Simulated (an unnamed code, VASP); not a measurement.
# InP in VASP and in the unnamed code

INCAR

```
SYSTEM = InP
PREC = Accurate
ENCUT = 400
EDIFF = 1E-6
ISMEAR = 0
SIGMA = 0.02
LREAL = .False.
LASPH = .True.
NELM = 120
ALGO = Normal
ISIF = 2
LWAVE = .False.
LCHARG = .False.
LDIPOL = .True.
IDIPOL = 3
DIPOL = 0.5 0.5 0.500
GGA = PE
NBANDS = 16
GGA_COMPAT = .False.
NELMDL = -8
```

The input KPOINTS:

```
regular mesh
0
Gamma
  9 9 1
  0 0 0
```

File POSCAR:

```
InP
1.0
    4.4340000000      0.0000000000      0.0000000000
   -2.2170000000      3.8399566404      0.0000000000
    0.0000000000      0.0000000000     28.0000000000
In P
1 1
Direct
    0.3333333333      0.6666666667      0.5178571429
    0.6666666667      0.3333333333      0.4821428571
```

Input for the unnamed code:

```yaml
crystal:
  lattice:
    - [4.434, 0.0, 0.0]
    - [-2.217, 3.8399566404, 0.0]
    - [0.0, 0.0, 28.0]
  atoms:
    - { symbol: In, position: [0.3333333333, 0.6666666667, 0.5178571429] }
    - { symbol: P, position: [0.6666666667, 0.3333333333, 0.4821428571] }
  periodic: [true, true, false]
basis:
  ecutwfc: 420
kpoints:
  mp_grid: { grid: [9, 9, 1] }
hamiltonian:
  xc: pbe
  pseudopotentials: { kind: paw, paw: { folder: soft_1 } }
scf:
  occupations: { method: gaussian, width: 0.02 }
output:
  forces: true
  stress: true
  eigenvalues: true
```

Alike in both runs: task single point; functional PBE; k mesh 9 × 9 × 1; occupations gaussian, width 0.02 eV; no spin polarisation.

|  | VASP | unnamed code |
| --- | --- | --- |
| version | VASP 6.6.1 | unnamed code |
| potentials or method | VASP PAW PBE potentials, release 64 (In_d, P) | scalar-relativistic, plane waves, PAW |
| plane-wave cutoff (eV) | 400 | 420 |
| valence electrons in the cell | 18 | 18 |

|  | VASP | unnamed code | unnamed code less VASP |
| --- | --- | --- | --- |
| gap on the k mesh at the Fermi level (eV) | 0.97 | 0.96 | -0.003 |
| least direct gap on the mesh (eV) | 0.97 | 0.96 | -0.003 |
| rms of the force components (eV/Å) | 0.924 | 0.921 | -0.0037 |

Atom by atom the forces differ by 0.004 eV/Å (rms over components). With one functional, cell and mesh, what is left measures potentials, basis and numerics.

Time and hardware:

- unnamed code: 11 s of wall time on 1 thread of an Arm Neoverse V1, started by `dft run input.yaml --threads 1 --pin off --max-ram 3072MiB --backend cpu --events-out ev --progress --plain --runs-dir out`.

Each time is that of a single run on a shared host, so it is rough. A time includes anything else that the run computed. The unnamed code was a development build. These times show the scale of the cost.
